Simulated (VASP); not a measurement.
**Hf: single point with PBE**

The system is Hf.

```
CELL_PARAMETERS angstrom
3.19670 0.00000 0.00000
-1.59835 2.76842 0.00000
0.00000 0.00000 5.05780
ATOMIC_POSITIONS crystal
Hf 0.33333 0.66667 0.25000
Hf 0.66667 0.33333 0.75000
```

```json
{
  "Program": "VASP 6.6.1",
  "Task": "single point",
  "Functional": "PBE",
  "Potentials or basis": "VASP PAW PBE potentials, release 64 (Hf_pv)",
  "Cutoff": "500 eV",
  "k mesh": "9 × 9 × 5",
  "Occupations": "methfessel-paxton, width 0.15 eV",
  "Spin": "no spin polarisation",
  "Dipole correction": "no",
  "Further INCAR settings": "ALGO = Normal; EDIFF = 1e-06; NBANDS = 17"
}
```

The pressure is 0.2 GPa and the band gap on the k mesh is zero (bands 10 and 11 overlap by 1.54 eV).

Stress tensor (GPa, compression positive):
```
 0.41  0.00  0.00
 0.00  0.41  0.00
 0.00  0.00 -0.37
```

Levels at points of the mesh, in eV from the Fermi level:
```
           k point  band 6  band 7  band 8  band 9  band 10  band 11  band 12  band 13  band 14  band 15
(0.00, 0.00, 0.00)  -30.24   -7.42   -3.74    0.60     1.15     1.15     1.42     1.97     1.97     2.59
```

Run time: 31 s on 1 thread of Intel Xeon 8259CL, on a shared host, peak memory 0.17 GiB.

Caveat: spin-orbit coupling is left out, which moves the levels of the heavy elements.
